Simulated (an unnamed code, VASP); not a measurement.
**Two plane-wave programs on CaF2**

```
Ca F
1.0
     0.00000    2.66299    2.66299
     2.66299    0.00000    2.66299
     2.66299    2.66299    0.00000
Ca F
1 2
Direct
  0.00000 0.00000 0.00000
  0.25000 0.25000 0.25000
  0.75000 0.75000 0.75000
```

Alike in both runs: functional LDA; k mesh 8 × 8 × 8; no spin polarisation.

The unnamed code relaxed the structure, and its values are those at the end. VASP's run is a single point on that final structure, the one shown.

|  | VASP | unnamed code |
| --- | --- | --- |
| version | VASP 6.6.1 | unnamed code |
| potentials or method | VASP PAW LDA potentials, release 64 (Ca_sv, F) | scalar-relativistic, plane waves, PAW |
| plane-wave cutoff (eV) | 600 | 420 |
| occupations | gaussian, width 0.01 eV | fixed |
| valence electrons in the cell | 24 | 24 |

```csv
,VASP,unnamed code,unnamed code less VASP
gap on the k mesh at the Fermi level (eV),7.36,7.38,+0.024
least direct gap on the mesh (eV),7.63,7.65,+0.022
pressure (GPa),0.5,0.0,-0.50
```

LDA's correlation is that of Perdew and Zunger in VASP and of Perdew and Wang (1992) in the unnamed code.

Time and hardware:

- unnamed code: 1.7 s of wall time on 1 thread of an Intel Xeon 6975P-C (Granite Rapids), started by `dft run input.yaml --threads 1 --pin off --max-ram 3072MiB --backend cpu --events-out ev --progress --plain --runs-dir out`.

Each run was timed once on a shared host, so it is rough. The unnamed code's time covers its whole relaxation, of 3 steps. The unnamed code was a development build.
